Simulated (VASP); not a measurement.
# Si2Ni (MoSi2 type) (I4/mmm) in VASP: notebook, part 2 of 2

VASP 6.6.1. Earlier steps stand in the parts before.

## (3) Single point, PBE

The input, INCAR:

```
SYSTEM = Si2Ni
PREC = Accurate ; ENCUT = 520
EDIFF = 1E-6 ; ISMEAR = -1
SIGMA = 0.1 ; LREAL = .False.
LASPH = .True. ; NELM = 100
ALGO = Normal ; ISIF = 2
LWAVE = .False. ; LCHARG = .True.
GGA = PE ; LELF = .True.
LVHAR = .True. ; NBANDS = 16
```

The input, KPOINTS:

```
regular mesh
0
Gamma
  15 15 15
  0 0 0
```

The input, POSCAR:

```
Si2Ni
1.0
   -1.6559448535      1.6559448535      3.5168750172
    1.6559448535     -1.6559448535      3.5168750172
    1.6559448535      1.6559448535     -3.5168750172
Ni Si
1 2
Direct
    0.0000000000      0.0000000000      0.0000000000
    0.3320564071      0.3320564071      0.0000000000
   -0.3320564071     -0.3320564071      0.0000000000
```

Potentials or basis: VASP PAW PBE potentials, release 64 (Ni, Si).

The run is started by

```bash
$ cat potpaw_PBE.64/Ni/POTCAR potpaw_PBE.64/Si/POTCAR > POTCAR
$ mpirun -np 1 vasp_std > vasp.out
```

OUTCAR:

```text
SYSTEM = Si2Ni
   PREC = Accurate
   ENCUT = 520
   EDIFF = 1E-6
   ISMEAR = -1
   LREAL = .False.
   LASPH = .True.
   NELM = 100
   ISIF = 2
   GGA = PE

 ion  position               nearest neighbor table
   1  0.000  0.000  0.000-   2 2.34   3 2.34   3 2.62   2 2.62   3 2.62   3 2.62   3 2.62   2 2.62
                             2 2.62   2 2.62
   2  0.332  0.332  0.000-   1 2.34   3 2.36   3 2.61   3 2.61   3 2.61   3 2.61   1 2.62   1 2.62
                             1 2.62   1 2.62
   3  0.668  0.668  0.000-   1 2.34   2 2.36   2 2.61   2 2.61   2 2.61   2 2.61   1 2.62   1 2.62
                             1 2.62   1 2.62

  LATTYP: Found a body centered tetragonal cell.
 ALAT       =     3.3118897070
 C/A-ratio  =     2.1237875221

  Lattice vectors:

 A1 = (  -1.6559448535,   1.6559448535,   3.5168750172)
 A2 = (   1.6559448535,  -1.6559448535,   3.5168750172)
 A3 = (   1.6559448535,   1.6559448535,  -3.5168750172)

Analysis of symmetry for initial positions (statically):
=====================================================================
 Subroutine PRICEL returns:
 Original cell was already a primitive cell.

 Routine SETGRP: Setting up the symmetry group for a
 body centered tetragonal supercell.

 Subroutine GETGRP returns: Found 16 space group operations
 (whereof 16 operations were pure point group operations)
 out of a pool of 16 trial point group operations.

The static configuration has the point symmetry D_4h.

Analysis of symmetry for dynamics (positions and initial velocities):
=====================================================================
 Subroutine PRICEL returns:
 Original cell was already a primitive cell.

 Routine SETGRP: Setting up the symmetry group for a
 body centered tetragonal supercell.

 Subroutine GETGRP returns: Found 16 space group operations
 (whereof 16 operations were pure point group operations)
 out of a pool of 16 trial point group operations.

[... 114 lines left out ...]
   NUPDOWN=      -1.0000    fix difference up-down
   EMIN   =  10.00;   EMAX   =-10.00  energy-range for DOS
   EFERMI =   0.00;   METHOD = LEGACY
   ISMEAR =    -1;   SIGMA  =   0.10  broadening in eV -4-tet -1-fermi 0-gaus
   EFERMI_NEDOS =   21; number of points for ismear=-14 and -15
   IALGO  =     38    algorithm
   IMIX   =      4    mixing-type and parameters
     AMIX     =   0.40;   BMIX     =  1.00
     AMIX_MAG =   1.60;   BMIX_MAG =  1.00
  volume/ion in A,a.u.               =      12.86        86.77
  Fermi-wavevector in a.u.,A,eV,Ry     =   1.269783  2.399542 21.937332  1.612348
  Thomas-Fermi vector in A             =   2.402805
   LORBIT       =      0    0 simple, 1 ext, 2 COOP (PROOUT), +10 PAW based schemes
   GGA     = PE    functional components
   LHFCALC =     F    Hartree Fock is set to
   AEXX    =    0.0000 exact exchange contribution
   IVDW    =     0    specifies the selected vdW correction
   LEPSILON=     F    determine dielectric tensor
   LRPA    =     F    only Hartree local field effects (RPA)
 non-spin polarized calculation
  energy-cutoff  :      520.00
  volume of cell :       38.58
 maximum number of plane-waves:      1054
   NGX = 15   NGY = 15   NGZ = 15

 number of electron      17.9999994 magnetization

 Free energy of the ion-electron system (eV)
  ---------------------------------------------------
  ext. energy  EPLUGINS =         0.00000000
  ---------------------------------------------------
  free energy    TOTEN  =       -16.30808486 eV

  energy without entropy =      -16.25530261  energy(sigma->0) =      -16.28169374

 E-fermi :  10.6892     XC(G=0): -11.8535

 val. band max:       10.6885439803   @ k =   0.0667   0.0667   0.0667
 cond. band min:      10.6902658357   @ k =   0.4667   0.0667   0.0000
 fundamental gap:      0.0017218554
 Fermi energy:        10.6891845784

 k-point     1 :       0.0000    0.0000    0.0000
  band No.  band energies     occupation
      1      -3.3686      2.00000
      2       5.3133      2.00000
      3       7.1749      2.00000
      4       7.1749      2.00000
      5       7.7964      2.00000
      6       8.4598      2.00000
[... 433 lines left out ...]
      3       6.0919      2.00000
      4       7.0051      2.00000
      5       7.6327      2.00000
      6       7.8129      2.00000
[... 8 lines left out ...]
     15      17.6216      0.00000
     16      20.4329      0.00000

 [... further k-points ...]
[... 5 lines left out ...]
  --------------------------------------------------------------------------------------
  -------------------------------------------------------------------------------------
  Total       -0.0004104     -0.0004104      0.0573167      0.0000000      0.0000000      0.0000000
  in kB       -0.0170465     -0.0170465      2.3805828      0.0000000      0.0000000      0.0000000
  external PRESSURE =       0.7821632 kB  Pullay stress =       0.0000000 kB

 VOLUME and BASIS-vectors are now :
 -----------------------------------------------------------------------------
  energy-cutoff  :      520.00
  volume of cell :       38.58
      direct lattice vectors                 reciprocal lattice vectors
    -1.655944854  1.655944854  3.516875017     0.000000000  0.301942422  0.142171672
     1.655944854 -1.655944854  3.516875017     0.301942422  0.000000000  0.142171672
     1.655944854  1.655944854 -3.516875017     0.301942422  0.301942422  0.000000000

 POSITION                                       TOTAL-FORCE (eV/Angst)
 -----------------------------------------------------------------------------------
      0.00000      0.00000      0.00000         0.000000      0.000000      0.000000
      0.00000      0.00000      2.33560         0.000000      0.000000      0.005816
      0.00000      0.00000      4.69815        -0.000000     -0.000000     -0.005816
 -----------------------------------------------------------------------------------
    total drift:                                0.000000     -0.000000     -0.000000

  FREE ENERGIE OF THE ION-ELECTRON SYSTEM (eV)
  ---------------------------------------------------
  free  energy   TOTEN  =       -16.3080848641 eV

  energy  without entropy=      -16.2553026136  energy(sigma->0) =      -16.28169374
```

Wall time 2.6 min (1 thread of Intel Xeon Platinum 8375C at 2.90GHz (Ice Lake), shared host); peak memory 0.31 GiB.

What came out:

```yaml
Free_energy: -16.3081 eV
Pressure: 0.1 GPa
Largest_force: 0.006 eV/Å
Band_gap_on_the_k_mesh: zero (bands 9 and 10 overlap by 2.22 eV)
```

Forces on the atoms (eV/Å):
```
Ni   0.000  0.000  0.000
Si   0.000  0.000  0.006
Si   0.000  0.000 -0.006
```

Levels at points of the mesh, in eV from the Fermi level:
| k point | band 6 | band 7 | band 8 | band 9 | band 10 | band 11 | band 12 | band 13 |
| --- | --- | --- | --- | --- | --- | --- | --- | --- |
| (0.00, 0.00, 0.00) | -2.23 | -1.99 | -0.10 | 1.27 | 1.51 | 1.51 | 2.07 | 2.07 |

Spin polarisation is off, so any magnetic state and its effect on volume and gap are missing.

## (4) Relaxation of cell and atoms, PBE, target pressure 0.077 GPa, at which the enthalpy is minimised

The input, INCAR:

```
SYSTEM = Si2Ni
PREC     = Accurate       ! precision mode
ENCUT    = 600            ! plane-wave cutoff, eV
EDIFF    = 1E-6           ! SCF threshold, eV
ISMEAR   = -1             ! smearing method
SIGMA    = 0.1            ! smearing width, eV
LREAL    = .FALSE.        ! projectors in reciprocal space
LASPH    = .TRUE.         ! aspherical terms in the spheres
NELM     = 80             ! most SCF steps
ALGO     = Normal         ! electronic algorithm
ISIF     = 3              ! what is computed and relaxed
LWAVE    = .FALSE.        ! write WAVECAR
LCHARG   = .FALSE.        ! write CHGCAR
GGA      = PE             ! functional
IBRION   = 2              ! ionic algorithm
NSW      = 32             ! ionic steps
EDIFFG   = -0.005         ! ionic threshold
PSTRESS  = 0.77
```

The input, KPOINTS:

```
regular mesh
0
G
  15 15 15
  0 0 0
```

The input, POSCAR:

```
Si2Ni
1.0
   -1.6554647372      1.6554647372      3.5184678332
    1.6554647372     -1.6554647372      3.5184678332
    1.6554647372      1.6554647372     -3.5184678332
Ni Si
1 2
Direct
    0.0000000000      0.0000000000      0.0000000000
    0.3321079378      0.3321079378      0.0000000000
   -0.3321079378     -0.3321079378      0.0000000000
```

The run is started by

```bash
$ cat potpaw_PBE.64/Ni/POTCAR potpaw_PBE.64/Si/POTCAR > POTCAR
$ mpirun -np 1 vasp_std > vasp.out
```

Run time: 6.4 min. Hardware: 1 thread of Intel Xeon Platinum 8375C at 2.90GHz (Ice Lake), shared host; peak memory 0.36 GiB.

Results (log left out):

| Property | Result |
| --- | --- |
| Free energy | -16.3080 eV |
| Relaxed volume | 12.85 Å³/atom |
| Relaxed cell | a = 4.228 Å, b = 4.228 Å, c = 4.228 Å, α = 133.92°, β = 133.92°, γ = 67.22° |
| Space group after relaxing (to 0.1 Å) | I4/mmm (No. 139) |
| Energy change on relaxing (the run minimises the enthalpy) | -0.0 meV/atom |
| Ionic steps | 4 |
| Pressure after relaxing | 0.1 GPa |
| Band gap on the k mesh | zero (bands 9 and 10 overlap by 2.23 eV) |

Final structure:
```cif
data_structure
_symmetry_space_group_name_H-M 'P 1'
_symmetry_Int_Tables_number 1
_cell_length_a 4.2277
_cell_length_b 4.2277
_cell_length_c 4.2277
_cell_angle_alpha 133.916
_cell_angle_beta 133.916
_cell_angle_gamma 67.219
_cell_volume 38.56
loop_
_atom_site_label
_atom_site_type_symbol
_atom_site_fract_x
_atom_site_fract_y
_atom_site_fract_z
_atom_site_occupancy
Ni1 Ni 0.00000 0.00000 0.00000 1
Si1 Si 0.33210 0.33210 0.00000 1
Si2 Si 0.66790 0.66790 0.00000 1
```

Levels at points of the mesh, in eV from the Fermi level:
```csv
k point,band 6,band 7,band 8,band 9,band 10,band 11,band 12,band 13
"(0.00, 0.00, 0.00)",-2.23,-2.02,-0.10,1.29,1.51,1.51,2.08,2.08
```

Caveat: the cell is relaxed towards a set pressure, so the run minimises the enthalpy, not the energy.

## (5) Overview

| task | cell | cutoff (eV) | gap on the mesh (eV) | pressure (GPa) |
| --- | --- | --- | --- | --- |
| single point | a = 4.226 Å, angles 133.9, 133.9, 67.3°, 3 atoms | 520 | none | 0.1 |
| single point | a = 4.225 Å, angles 133.9, 133.9, 67.3°, 3 atoms | 520 | none | 0.1 |
| relaxation of cell and atoms | relaxed to 0.077 GPa from a = 4.226 Å, angles 133.9, 133.9, 67.3°, 3 atoms | 600 | none | 0.1 |

Alike in all rows: level PBE; potentials or basis VASP PAW PBE potentials, release 64 (Ni, Si); no spin polarisation; k mesh 15 × 15 × 15; smearing fermi-dirac 0.1 eV.

Caveats: the cell is relaxed towards a set pressure, so the run minimises the enthalpy, not the energy (at least some runs).

Absolute energies hang on the potentials; compare differences alone.
